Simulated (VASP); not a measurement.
# Si2W (I4/mmm) in VASP: a series of runs

Si2W is run at these levels: PBE; tasks: relaxation of the atoms.

Program: VASP 6.6.1. These are calculated values, not measurements. Logs are shortened: lines on timing, memory, paths and dates and some standing lists are left out, and cuts for length are marked.

### Step 1. The cell of the first run

Symmetry: I4/mmm, No. 139, tetragonal system. Conventional cell: a = 3.148 Å, b = 3.148 Å, c = 7.670 Å, α = 90.00°, β = 90.00°, γ = 90.00°. Within 3.4 Å of Si (site symmetry 4mm) lie 9 Si at 2.54 to 3.15 Å and 5 W at 2.56 Å. Within 3.4 Å of W (site symmetry 4/mmm) lie 10 Si at 2.56 Å and 4 W at 3.15 Å.

### Step 2. Relaxation of the atoms, PBE (12.67 Å³/atom)

INCAR

```
PREC = Accurate
ENCUT = 520
EDIFF = 1E-6
ISMEAR = -1
SIGMA = 0.05
LREAL = F
LASPH = T
NELM = 80
ALGO = Normal
ISIF = 2
LWAVE = F
LCHARG = F
GGA = PE
IBRION = 2
NSW = 80
EDIFFG = -0.02
KPAR = 4
```

KPOINTS

```
Automatic mesh
0
Gamma
  20 20 20
```

POSCAR

```
Si2W
1.0
   -1.5740969181      1.5740969181      3.8350306363
    1.5740969181     -1.5740969181      3.8350306363
    1.5740969181      1.5740969181     -3.8350306363
Si W
2 1
Direct
    0.3343886318      0.3343886318      0.0000000000
    0.6656113682      0.6656113682      0.0000000000
    0.0000000000      0.0000000000      0.0000000000
```

Potentials or basis: VASP PAW PBE potentials, release 64 (Si, W_sv).

Started as:

```
$ cat potpaw_PBE.64/Si/POTCAR potpaw_PBE.64/W_sv/POTCAR > POTCAR
$ mpirun -np 4 vasp_std > vasp.out
```

OUTCAR:

```text
PREC = Accurate
   ENCUT = 520
   EDIFF = 1E-6
   ISMEAR = -1
   LREAL = F
   LASPH = T
   NELM = 80
   ISIF = 2
   GGA = PE
   IBRION = 2
   NSW = 80
   EDIFFG = -0.02

 ion  position               nearest neighbor table
   1  0.334  0.334  0.000-   2 2.54   3 2.56   3 2.56   3 2.56   3 2.56   3 2.56   2 2.58   2 2.58
                             2 2.58   2 2.58
   2  0.666  0.666  0.000-   1 2.54   3 2.56   3 2.56   3 2.56   3 2.56   3 2.56   1 2.58   1 2.58
                             1 2.58   1 2.58
   3  0.000  0.000  0.000-   2 2.56   1 2.56   2 2.56   1 2.56   2 2.56   1 2.56   1 2.56   2 2.56
                             1 2.56   2 2.56

  LATTYP: Found a body centered tetragonal cell.
 ALAT       =     3.1481938362
 C/A-ratio  =     2.4363370465

  Lattice vectors:

 A1 = (  -1.5740969181,   1.5740969181,   3.8350306363)
 A2 = (   1.5740969181,  -1.5740969181,   3.8350306363)
 A3 = (   1.5740969181,   1.5740969181,  -3.8350306363)

Analysis of symmetry for initial positions (statically):
=====================================================================
 Subroutine PRICEL returns:
 Original cell was already a primitive cell.

 Routine SETGRP: Setting up the symmetry group for a
 body centered tetragonal supercell.

 Subroutine GETGRP returns: Found 16 space group operations
 (whereof 16 operations were pure point group operations)
 out of a pool of 16 trial point group operations.

The static configuration has the point symmetry D_4h.

Analysis of symmetry for dynamics (positions and initial velocities):
=====================================================================
 Subroutine PRICEL returns:
 Original cell was already a primitive cell.

 Routine SETGRP: Setting up the symmetry group for a
 body centered tetragonal supercell.

 Subroutine GETGRP returns: Found 16 space group operations
 (whereof 16 operations were pure point group operations)
 out of a pool of 16 trial point group operations.

The dynamic configuration has the point symmetry D_4h.

 Subroutine INISYM returns: Found 16 space group operations
 (whereof 16 operations are pure point group operations),
 and found     1 'primitive' translations

----------------------------------------------------------------------------------------

                                     Primitive cell

  volume of cell :      38.0095

  direct lattice vectors                    reciprocal lattice vectors
    -1.574096918  1.574096918  3.835030636     0.000000000  0.317642449  0.130377055
     1.574096918 -1.574096918  3.835030636     0.317642449  0.000000000  0.130377055
     1.574096918  1.574096918 -3.835030636     0.317642449  0.317642449  0.000000000

  length of vectors
     4.434300643  4.434300643  4.434300643     0.343358270  0.343358270  0.449214259

  position of ions in fractional coordinates (direct lattice)
     0.334388632  0.334388632  0.000000000
     0.665611368  0.665611368  0.000000000
     0.000000000  0.000000000  0.000000000

  ion indices of the primitive-cell ions
   primitive index   ion index
                 1           1
                 2           2
                 3           3

----------------------------------------------------------------------------------------

 KPOINTS: Automatic mesh

Automatic generation of k-mesh.
 Grid dimensions read from file:
 generate k-points for:   20   20   20

 Generating k-lattice:

  Cartesian coordinates                     Fractional coordinates (reciprocal lattice)
     0.000000000  0.015882122  0.006518853     0.050000000  0.000000000 -0.000000000
     0.015882122  0.000000000  0.006518853     0.000000000  0.050000000 -0.000000000
     0.015882122  0.015882122  0.000000000     0.000000000  0.000000000  0.050000000

  Length of vectors
     0.017167914  0.017167914  0.022460713

  Shift w.r.t. Gamma in fractional coordinates (k-lattice)
     0.000000000  0.000000000  0.000000000

 Subroutine IBZKPT returns following result:
 ===========================================

 Found    641 irreducible k-points:

 Following reciprocal coordinates:
            Coordinates               Weight
  0.000000  0.000000  0.000000      1.000000
  0.050000  0.000000  0.000000      8.000000
  0.100000  0.000000 -0.000000      8.000000
  0.150000  0.000000 -0.000000      8.000000
  0.200000  0.000000 -0.000000      8.000000
  0.250000  0.000000 -0.000000      8.000000
[... 16 lines left out ...]
 -0.400000  0.050000 -0.000000     16.000000
 -0.350000  0.050000  0.000000     16.000000
 [... further k-points ...]
   k-points           NKPTS =    641   k-points in BZ     NKDIM =    641   number of bands    NBANDS=     15
   number of dos      NEDOS =    301   number of ions     NIONS =      3
   total plane-waves  NPLWV =  46656
   dimension x,y,z NGX =    36 NGY =   36 NGZ =   36
   dimension x,y,z NGXF=    72 NGYF=   72 NGZF=   72
   ions per type =               2   1
   NGX,Y,Z   is equivalent  to a cutoff of  13.50, 13.50, 13.50 a.u.
   NGXF,Y,Z  is equivalent  to a cutoff of  26.99, 26.99, 26.99 a.u.
 SYSTEM =  unknown system
   PREC   = accura    normal or accurate (medium, high low for compatibility)
   ISTART =      0    job   : 0-new  1-cont  2-samecut
   ICHARG =      2    charge: 1-file 2-atom 10-const
   ISPIN  =      1    spin polarized calculation?
   LNONCOLLINEAR =      F non collinear calculations
   LSORBIT =      F    spin-orbit coupling
   LASPH  =      T    aspherical Exc in radial PAW
   ENCUT  =  520.0 eV  38.22 Ry    6.18 a.u.   8.24  8.24  8.24*2*pi/ulx,y,z
   NELM   =     80;   NELMIN=  2; NELMDL= -5     # of ELM steps
   EDIFF  = 0.1E-05   stopping-criterion for ELM
   LREAL  =      F    real-space projection
   EDIFFG = -.2E-01   stopping-criterion for IOM
   NSW    =     80    number of steps for IOM
   IBRION =      2    ionic relax: 0-MD 1-quasi-New 2-CG
   NFREE  =      1    steps in history (QN), initial steepest desc. (CG)
   ISIF   =      2    stress and relaxation
   ISYM   =      2    0-nonsym 1-usesym 2-fastsym
   POTIM  = 0.5000    time-step for ionic-motion
   TEBEG  =    0.0;   TEEND  =   0.0 temperature during run
   PSTRESS=    0.0 pullay stress
   NELECT =      22.0000    total number of electrons
   NUPDOWN=      -1.0000    fix difference up-down
   EMIN   =  10.00;   EMAX   =-10.00  energy-range for DOS
   EFERMI =   0.00;   METHOD = LEGACY
   ISMEAR =    -1;   SIGMA  =   0.05  broadening in eV -4-tet -1-fermi 0-gaus
   EFERMI_NEDOS =   21; number of points for ismear=-14 and -15
   IALGO  =     38    algorithm
   IMIX   =      4    mixing-type and parameters
     AMIX     =   0.40;   BMIX     =  1.00
     AMIX_MAG =   1.60;   BMIX_MAG =  1.00
  volume/ion in A,a.u.               =      12.67        85.50
  Fermi-wavevector in a.u.,A,eV,Ry     =   1.364327  2.578204 25.325723  1.861388
  Thomas-Fermi vector in A             =   2.490652
   LORBIT       =      0    0 simple, 1 ext, 2 COOP (PROOUT), +10 PAW based schemes
   GGA     = PE    functional components
   LHFCALC =     F    Hartree Fock is set to
   AEXX    =    0.0000 exact exchange contribution
   IVDW    =     0    specifies the selected vdW correction
   LEPSILON=     F    determine dielectric tensor
   LRPA    =     F    only Hartree local field effects (RPA)
 conjugate gradient relaxation of ions
 non-spin polarized calculation
  energy-cutoff  :      520.00
  volume of cell :       38.01
 maximum number of plane-waves:      1042
 NGX is ok and might be reduce to    36

--------------------------------------- Ionic step        1  -------------------------------------------

 number of electron      22.0000001 magnetization

 Free energy of the ion-electron system (eV)
  ---------------------------------------------------
  ext. energy  EPLUGINS =         0.00000000
  ---------------------------------------------------
  free energy    TOTEN  =       -24.63881861 eV

  energy without entropy =      -24.63697755  energy(sigma->0) =      -24.63789808

------------------------ aborting loop because EDIFF is reached ----------------------------------------

  FORCE on cell =-STRESS in cart. coord.  units (eV):
  Direction    XX          YY          ZZ          XY          YZ          ZX
  --------------------------------------------------------------------------------------
  -------------------------------------------------------------------------------------
  Total        4.5380623      4.5380623      5.1631006      0.0000000      0.0000000      0.0000000
  in kB      191.2886804    191.2886804    217.6353306      0.0000000      0.0000000      0.0000000
  external PRESSURE =     200.0708972 kB  Pullay stress =       0.0000000 kB

 VOLUME and BASIS-vectors are now :
 -----------------------------------------------------------------------------
  energy-cutoff  :      520.00
  volume of cell :       38.01
      direct lattice vectors                 reciprocal lattice vectors
    -1.574096918  1.574096918  3.835030636     0.000000000  0.317642449  0.130377055
     1.574096918 -1.574096918  3.835030636     0.317642449  0.000000000  0.130377055
     1.574096918  1.574096918 -3.835030636     0.317642449  0.317642449  0.000000000
[... 38 lines left out ...]
 POSITION                                       TOTAL-FORCE (eV/Angst)
 -----------------------------------------------------------------------------------
      1.57410      1.57410     -1.27915        -0.000000     -0.000000      0.034697
      0.00000      0.00000      5.11418         0.000000      0.000000     -0.034697
      0.00000      0.00000      0.00000        -0.000000     -0.000000      0.000000
 -----------------------------------------------------------------------------------
    total drift:                                0.000000     -0.000000      0.000000

  FREE ENERGIE OF THE ION-ELECTRON SYSTEM (eV)
  ---------------------------------------------------
  free  energy   TOTEN  =       -24.6401483460 eV

  energy  without entropy=      -24.6382118846  energy(sigma->0) =      -24.63918012

--------------------------------------- Ionic step        3  -------------------------------------------

 number of electron      22.0000002 magnetization

 Free energy of the ion-electron system (eV)
  ---------------------------------------------------
  ext. energy  EPLUGINS =         0.00000000
  ---------------------------------------------------
  free energy    TOTEN  =       -24.64019579 eV

  energy without entropy =      -24.63827252  energy(sigma->0) =      -24.63923415

 E-fermi :  12.8658     XC(G=0): -12.8272

 val. band max:       12.8640698251   @ k =  -0.0500  -0.1500   0.0500
 cond. band min:      12.8813365766   @ k =  -0.1000  -0.2000   0.1000
 fundamental gap:      0.0172667515
 Fermi energy:        12.8658455299

 k-point     1 :       0.0000    0.0000    0.0000
  band No.  band energies     occupation
      1     -60.8397      2.00000
      2     -25.1727      2.00000
      3     -25.1088      2.00000
      4     -25.1088      2.00000
      5      -1.7442      2.00000
      6       5.6373      2.00000
      7       9.2120      2.00000
      8       9.2711      2.00000
      9       9.8233      2.00000
     10       9.8233      2.00000
     11      13.5682      0.00000
     12      15.5257      0.00000
     13      15.9816      0.00000
     14      16.1927      0.00000
     15      16.1927      0.00000
[... 397 lines left out ...]
 k-point    24 :      -0.3500    0.0500    0.0000
  band No.  band energies     occupation
      1     -60.8311      2.00000
      2     -25.3287      2.00000
      3     -25.1546      2.00000
      4     -25.0949      2.00000
      5       0.5060      2.00000
      6       4.6608      2.00000
      7       7.1703      2.00000
      8       8.0410      2.00000
      9      10.0930      2.00000
     10      10.3423      2.00000
     11      11.3752      2.00000
     12      14.9230      0.00000
     13      15.8217      0.00000
     14      16.8978      0.00000
     15      17.7230      0.00000

 [... further k-points ...]

------------------------ aborting loop because EDIFF is reached ----------------------------------------

  FORCE on cell =-STRESS in cart. coord.  units (eV):
  Direction    XX          YY          ZZ          XY          YZ          ZX
  --------------------------------------------------------------------------------------
  -------------------------------------------------------------------------------------
  Total        4.4894388      4.4894388      5.1526777      0.0000000      0.0000000      0.0000000
  in kB      189.2390998    189.2390998    217.1959859      0.0000000      0.0000000      0.0000000
  external PRESSURE =     198.5580618 kB  Pullay stress =       0.0000000 kB

 VOLUME and BASIS-vectors are now :
 -----------------------------------------------------------------------------
  energy-cutoff  :      520.00
  volume of cell :       38.01
      direct lattice vectors                 reciprocal lattice vectors
    -1.574096918  1.574096918  3.835030636     0.000000000  0.317642449  0.130377055
     1.574096918 -1.574096918  3.835030636     0.317642449  0.000000000  0.130377055
     1.574096918  1.574096918 -3.835030636     0.317642449  0.317642449  0.000000000

 POSITION                                       TOTAL-FORCE (eV/Angst)
 -----------------------------------------------------------------------------------
      0.00000      0.00000      2.55729        -0.000000     -0.000000     -0.000410
      0.00000      0.00000      5.11277         0.000000      0.000000      0.000410
      0.00000      0.00000      0.00000        -0.000000     -0.000000     -0.000000
 -----------------------------------------------------------------------------------
    total drift:                                0.000000     -0.000000     -0.000000

  FREE ENERGIE OF THE ION-ELECTRON SYSTEM (eV)
  ---------------------------------------------------
  free  energy   TOTEN  =       -24.6401957857 eV

  energy  without entropy=      -24.6382725190  energy(sigma->0) =      -24.63923415

 reached required accuracy - stopping structural energy minimisation
```

It took 5.5 min on 4 MPI ranks of Intel Xeon Platinum 8259CL at 2.50GHz (Skylake/Cascade Lake), shared host; peak memory 0.5 GiB.

What came out:

```yaml
Free_energy: -24.6402 eV
Energy_gained_by_relaxing: 0.5 meV/atom
Ionic_steps: 3
Pressure_after_relaxing: 19.9 GPa
Band_gap_on_the_k_mesh: zero (bands 11 and 12 overlap by 1.45 eV)
```

Stress tensor (GPa, compression positive):
```
18.92  0.00  0.00
 0.00 18.92  0.00
 0.00  0.00 21.72
```

Step by step:
```csv
step,energy change (eV),largest force (eV/Å),pressure (GPa)
1,0.0000,0.1845,20.01
2,-0.0013,0.0347,19.81
3,-0.0014,0.0004,19.86
```

Final structure:
```
Si W
1.0
    -1.57410    1.57410    3.83503
     1.57410   -1.57410    3.83503
     1.57410    1.57410   -3.83503
Si W
2 1
Cartesian
  0.0000 0.0000 2.5573
  0.0000 0.0000 5.1128
  0.0000 0.0000 0.0000
```

Levels at points of the mesh, in eV from the Fermi level:
```
           k point  band 8  band 9  band 10  band 11  band 12  band 13  band 14  band 15
(0.00, 0.00, 0.00)   -3.59   -3.04    -3.04     0.70     2.66     3.12     3.33     3.33
(0.50, 0.00, 0.00)   -5.02   -2.99    -2.94    -0.51     2.86     3.01     4.16     4.96
(0.50, 0.50, 0.00)   -5.50   -5.29    -3.49    -1.71     3.02     3.29     3.47     4.12
(0.50, 0.50, 0.50)   -2.80   -0.86    -0.86    -0.52    -0.52     0.91     4.76     5.70
```

Caveat: spin-orbit coupling is left out, which moves the levels of the heavy elements.

(Part 1 of 2 ends here.)
